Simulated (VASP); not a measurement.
# Fe (I4/mmm) in VASP: further runs

Fe is run at these levels: PBEsol; tasks: single point, relaxation of cell and atoms.

Program: VASP 6.6.1. These are calculated values, not measurements. Logs are shortened: lines on timing, memory, paths and dates and some standing lists are left out, and cuts for length are marked.

## 1. The cell of the first run

It takes space group I4/mmm (No. 139, tetragonal). The conventional cell has a = 2.451 Å, b = 2.451 Å, c = 7.251 Å, α = 90.00°, β = 90.00°, γ = 90.00°. Within 2.8 Å of Fe (site symmetry 4mm) lie 9 Fe at 2.15 to 2.45 Å.

## 2. Single point, PBEsol

INCAR

```
SYSTEM = Fe
ALGO = Fast
EDIFF = 1E-6
ENCUT = 520
GGA = PS
ISIF = 2
ISMEAR = 0
LASPH = .True.
LCHARG = .True.
LELF = .True.
LREAL = .False.
LVHAR = .True.
LWAVE = .False.
NBANDS = 15
NELM = 80
PREC = Accurate
SIGMA = 0.1
```

KPOINTS

```
k-points
0
Gamma
  10 10 10
  0 0 0
```

POSCAR

```
Fe
1.0
   -1.2257060327      1.2257060327      3.6252759088
    1.2257060327     -1.2257060327      3.6252759088
    1.2257060327      1.2257060327     -3.6252759088
Fe
2
Direct
    0.8517717394      0.8517717394      0.0000000000
    0.1482282606      0.1482282606      0.0000000000
```

Potentials or basis: VASP PAW PBE potentials, release 64 (Fe).

Started as:

```bash
$ cat potpaw_PBE.64/Fe/POTCAR > POTCAR
$ mpirun -np 1 vasp_std > vasp.out
```

OUTCAR:

```text
SYSTEM = Fe
   EDIFF = 1E-6
   ENCUT = 520
   GGA = PS
   ISIF = 2
   ISMEAR = 0
   LASPH = .True.
   LREAL = .False.
   NELM = 80
   PREC = Accurate

 ion  position               nearest neighbor table
   1  0.852  0.852  0.000-   2 2.15   2 2.28   2 2.28   2 2.28   2 2.28
   2  0.148  0.148  0.000-   1 2.15   1 2.28   1 2.28   1 2.28   1 2.28

  LATTYP: Found a body centered tetragonal cell.
 ALAT       =     2.4514120654
 C/A-ratio  =     2.9577042228

  Lattice vectors:

 A1 = (  -1.2257060327,   1.2257060327,   3.6252759088)
 A2 = (   1.2257060327,  -1.2257060327,   3.6252759088)
 A3 = (   1.2257060327,   1.2257060327,  -3.6252759088)

Analysis of symmetry for initial positions (statically):
=====================================================================
 Subroutine PRICEL returns:
 Original cell was already a primitive cell.

 Routine SETGRP: Setting up the symmetry group for a
 body centered tetragonal supercell.

 Subroutine GETGRP returns: Found 16 space group operations
 (whereof 16 operations were pure point group operations)
 out of a pool of 16 trial point group operations.

The static configuration has the point symmetry D_4h.

Analysis of symmetry for dynamics (positions and initial velocities):
=====================================================================
 Subroutine PRICEL returns:
 Original cell was already a primitive cell.

 Routine SETGRP: Setting up the symmetry group for a
 body centered tetragonal supercell.

 Subroutine GETGRP returns: Found 16 space group operations
 (whereof 16 operations were pure point group operations)
 out of a pool of 16 trial point group operations.

The dynamic configuration has the point symmetry D_4h.

 Subroutine INISYM returns: Found 16 space group operations
 (whereof 16 operations are pure point group operations),
 and found     1 'primitive' translations

----------------------------------------------------------------------------------------

                                     Primitive cell

  volume of cell :      21.7858

  direct lattice vectors                    reciprocal lattice vectors
    -1.225706033  1.225706033  3.625275909     0.000000000  0.407928155  0.137920537
     1.225706033 -1.225706033  3.625275909     0.407928155  0.000000000  0.137920537
     1.225706033  1.225706033 -3.625275909     0.407928155  0.407928155  0.000000000

  length of vectors
     4.018374792  4.018374792  4.018374792     0.430612882  0.430612882  0.576897529

  position of ions in fractional coordinates (direct lattice)
     0.851771739  0.851771739  0.000000000
     0.148228261  0.148228261  0.000000000

  ion indices of the primitive-cell ions
   primitive index   ion index
                 1           1
                 2           2

----------------------------------------------------------------------------------------

 KPOINTS: k-points

Automatic generation of k-mesh.
 Grid dimensions read from file:
 generate k-points for:   10   10   10

 Generating k-lattice:

  Cartesian coordinates                     Fractional coordinates (reciprocal lattice)
     0.000000000  0.040792815  0.013792054     0.100000000 -0.000000000  0.000000000
     0.040792815  0.000000000  0.013792054    -0.000000000  0.100000000  0.000000000
     0.040792815  0.040792815  0.000000000     0.000000000  0.000000000  0.100000000

  Length of vectors
     0.043061288  0.043061288  0.057689753

  Shift w.r.t. Gamma in fractional coordinates (k-lattice)
     0.000000000  0.000000000  0.000000000

 Subroutine IBZKPT returns following result:
 ===========================================

 Found    102 irreducible k-points:

 Following reciprocal coordinates:
            Coordinates               Weight
  0.000000  0.000000  0.000000      1.000000
  0.100000  0.000000 -0.000000      8.000000
  0.200000  0.000000 -0.000000      8.000000
  0.300000  0.000000 -0.000000      8.000000
  0.400000  0.000000 -0.000000      8.000000
  0.500000  0.000000 -0.000000      4.000000
[... 16 lines left out ...]
  0.300000  0.300000 -0.000000      8.000000
  0.400000  0.300000 -0.000000     16.000000
 [... further k-points ...]
   k-points           NKPTS =    102   k-points in BZ     NKDIM =    102   number of bands    NBANDS=     15
   number of dos      NEDOS =    301   number of ions     NIONS =      2
   total plane-waves  NPLWV =  27000
   dimension x,y,z NGX =    30 NGY =   30 NGZ =   30
   dimension x,y,z NGXF=    60 NGYF=   60 NGZF=   60
   ions per type =               2
   NGX,Y,Z   is equivalent  to a cutoff of  12.41, 12.41, 12.41 a.u.
   NGXF,Y,Z  is equivalent  to a cutoff of  24.82, 24.82, 24.82 a.u.
 SYSTEM =  Fe
   PREC   = accura    normal or accurate (medium, high low for compatibility)
   ISTART =      0    job   : 0-new  1-cont  2-samecut
   ICHARG =      2    charge: 1-file 2-atom 10-const
   ISPIN  =      1    spin polarized calculation?
   LNONCOLLINEAR =      F non collinear calculations
   LSORBIT =      F    spin-orbit coupling
   LASPH  =      T    aspherical Exc in radial PAW
   ENCUT  =  520.0 eV  38.22 Ry    6.18 a.u.   7.47  7.47  7.47*2*pi/ulx,y,z
   NELM   =     80;   NELMIN=  2; NELMDL= -5     # of ELM steps
   EDIFF  = 0.1E-05   stopping-criterion for ELM
   LREAL  =      F    real-space projection
   EDIFFG = 0.1E-04   stopping-criterion for IOM
   NSW    =      0    number of steps for IOM
   IBRION =     -1    ionic relax: 0-MD 1-quasi-New 2-CG
   NFREE  =      0    steps in history (QN), initial steepest desc. (CG)
   ISIF   =      2    stress and relaxation
   ISYM   =      2    0-nonsym 1-usesym 2-fastsym
   POTIM  = 0.5000    time-step for ionic-motion
   TEBEG  =    0.0;   TEEND  =   0.0 temperature during run
   PSTRESS=    0.0 pullay stress
   NELECT =      16.0000    total number of electrons
   NUPDOWN=      -1.0000    fix difference up-down
   EMIN   =  10.00;   EMAX   =-10.00  energy-range for DOS
   EFERMI =   0.00;   METHOD = LEGACY
   ISMEAR =     0;   SIGMA  =   0.10  broadening in eV -4-tet -1-fermi 0-gaus
   EFERMI_NEDOS =   21; number of points for ismear=-14 and -15
   IALGO  =     68    algorithm
   IMIX   =      4    mixing-type and parameters
     AMIX     =   0.40;   BMIX     =  1.00
     AMIX_MAG =   1.60;   BMIX_MAG =  1.00
  volume/ion in A,a.u.               =      10.89        73.51
  Fermi-wavevector in a.u.,A,eV,Ry     =   1.477033  2.791188 29.682838  2.181627
  Thomas-Fermi vector in A             =   2.591487
   LORBIT       =      0    0 simple, 1 ext, 2 COOP (PROOUT), +10 PAW based schemes
   GGA     = PS    functional components
   LHFCALC =     F    Hartree Fock is set to
   AEXX    =    0.0000 exact exchange contribution
   IVDW    =     0    specifies the selected vdW correction
   LEPSILON=     F    determine dielectric tensor
   LRPA    =     F    only Hartree local field effects (RPA)
 non-spin polarized calculation
 RMM-DIIS sequential band-by-band and
 Gauss-broadening in eV      SIGMA  =   0.10
  energy-cutoff  :      520.00
  volume of cell :       21.79
 maximum number of plane-waves:       609
 NGX is ok and might be reduce to    30
   NGX = 15   NGY = 15   NGZ = 15

 number of electron      16.0000000 magnetization

 Free energy of the ion-electron system (eV)
  ---------------------------------------------------
  ext. energy  EPLUGINS =         0.00000000
  ---------------------------------------------------
  free energy    TOTEN  =       -17.00160437 eV

  energy without entropy =      -16.99050705  energy(sigma->0) =      -16.99605571

 E-fermi :   6.0015     XC(G=0): -13.4350

 val. band max:        5.9992127908   @ k =   0.4000   0.3000   0.1000
 cond. band min:       6.0047946797   @ k =   0.4000   0.2000   0.1000
 fundamental gap:      0.0055818890
 Fermi energy:         6.0014536244

 k-point     1 :       0.0000    0.0000    0.0000
  band No.  band energies     occupation
      1      -2.4156      2.00000
      2       1.9338      2.00000
      3       2.2064      2.00000
      4       3.9785      2.00000
      5       4.0718      2.00000
      6       5.1389      2.00000
      7       5.1389      2.00000
      8       5.8344      1.98185
      9       5.9209      1.74552
     10       5.9209      1.74552
     11       7.1139      0.00000
     12       9.3636      0.00000
     13      15.8150      0.00000
     14      26.1802      0.00000
     15      26.1803      0.00000

 k-point     2 :       0.1000    0.0000   -0.0000
  band No.  band energies     occupation
      1      -2.1066      2.00000
      2       2.0697      2.00000
      3       2.3051      2.00000
      4       3.8928      2.00000
      5       4.1775      2.00000
      6       5.0381      2.00000
      7       5.0488      2.00000
      8       5.4765      2.00000
      9       5.5991      2.00000
     10       6.2568      0.00030
     11       7.0625      0.00000
     12       9.9034      0.00000
     13      16.0628      0.00000
     14      23.2971      0.00000
     15      24.4304      0.00000

 k-point     3 :       0.2000    0.0000   -0.0000
  band No.  band energies     occupation
      1      -1.2308      2.00000
      2       2.2028      2.00000
      3       2.7417      2.00000
      4       3.3842      2.00000
      5       4.5761      2.00000
      6       4.8009      2.00000
      7       4.8781      2.00000
      8       5.1309      2.00000
      9       5.4070      2.00000
     10       6.5138      0.00000
     11       6.9801      0.00000
     12      10.7209      0.00000
     13      16.6095      0.00000
     14      19.6434      0.00000
     15      21.7277      0.00000
[... 343 lines left out ...]
 k-point    23 :       0.3000    0.3000   -0.0000
  band No.  band energies     occupation
      1       1.9008      2.00000
      2       2.3742      2.00000
      3       2.5335      2.00000
      4       2.6983      2.00000
      5       4.2054      2.00000
      6       4.3376      2.00000
      7       5.0160      2.00000
      8       5.8356      1.98098
      9       6.4905      0.00000
     10       7.0578      0.00000
     11       7.8904      0.00000
     12      11.4835      0.00000
     13      14.8153      0.00000
     14      18.2048      0.00000
     15      22.7030      0.00000

 k-point    24 :       0.4000    0.3000   -0.0000
  band No.  band energies     occupation
      1       2.0123      2.00000
      2       2.2096      2.00000
      3       2.4171      2.00000
      4       2.7572      2.00000
      5       4.1000      2.00000
      6       4.8009      2.00000
      7       5.0912      2.00000
      8       6.0381      0.60404
      9       6.9916      0.00000
     10       7.2465      0.00000
     11       9.3170      0.00000
     12      12.1578      0.00000
     13      12.4202      0.00000
     14      18.7359      0.00000
     15      20.7737      0.00000

 [... further k-points ...]

------------------------ aborting loop because EDIFF is reached ----------------------------------------

  FORCE on cell =-STRESS in cart. coord.  units (eV):
  Direction    XX          YY          ZZ          XY          YZ          ZX
  --------------------------------------------------------------------------------------
  -------------------------------------------------------------------------------------
  Total       -0.0423471     -0.0423471     -0.2011717      0.0000000     -0.0000000     -0.0000000
  in kB       -3.1143009     -3.1143009    -14.7946155      0.0000000     -0.0000000     -0.0000000
  external PRESSURE =      -7.0077391 kB  Pullay stress =       0.0000000 kB

 VOLUME and BASIS-vectors are now :
 -----------------------------------------------------------------------------
  energy-cutoff  :      520.00
  volume of cell :       21.79
      direct lattice vectors                 reciprocal lattice vectors
    -1.225706033  1.225706033  3.625275909     0.000000000  0.407928155  0.137920537
     1.225706033 -1.225706033  3.625275909     0.407928155  0.000000000  0.137920537
     1.225706033  1.225706033 -3.625275909     0.407928155  0.407928155  0.000000000

 POSITION                                       TOTAL-FORCE (eV/Angst)
 -----------------------------------------------------------------------------------
      0.00000      0.00000      6.17582         0.000000      0.000000      0.028115
      0.00000      0.00000      1.07474        -0.000000     -0.000000     -0.028115
 -----------------------------------------------------------------------------------
    total drift:                                0.000000      0.000000     -0.000000

  FREE ENERGIE OF THE ION-ELECTRON SYSTEM (eV)
  ---------------------------------------------------
  free  energy   TOTEN  =       -17.0016043658 eV

  energy  without entropy=      -16.9905070516  energy(sigma->0) =      -16.99605571
```

Wall time 43 s (1 thread of Intel Xeon 6975P-C (Granite Rapids), shared host); peak memory 0.18 GiB.

Results:

```
Free energy            : -17.0016 eV
Pressure               : -0.7 GPa
Largest force          : 0.028 eV/Å
Band gap on the k mesh : zero (band 8 reaches 7.26 eV, above the bottom of band 9 at 5.14 eV)
```

Forces on the atoms (eV/Å):
```
Fe   0.000  0.000  0.028
Fe   0.000  0.000 -0.028
```

Caveat: the k points lie up to 0.36 Å⁻¹ apart; the PAW data sets were made with another functional, which shifts forces and pressure a little; the run has no spin polarisation. Spin polarisation is off, so any magnetic state and its effect on volume and gap are missing.

[end of part 1 of 2]
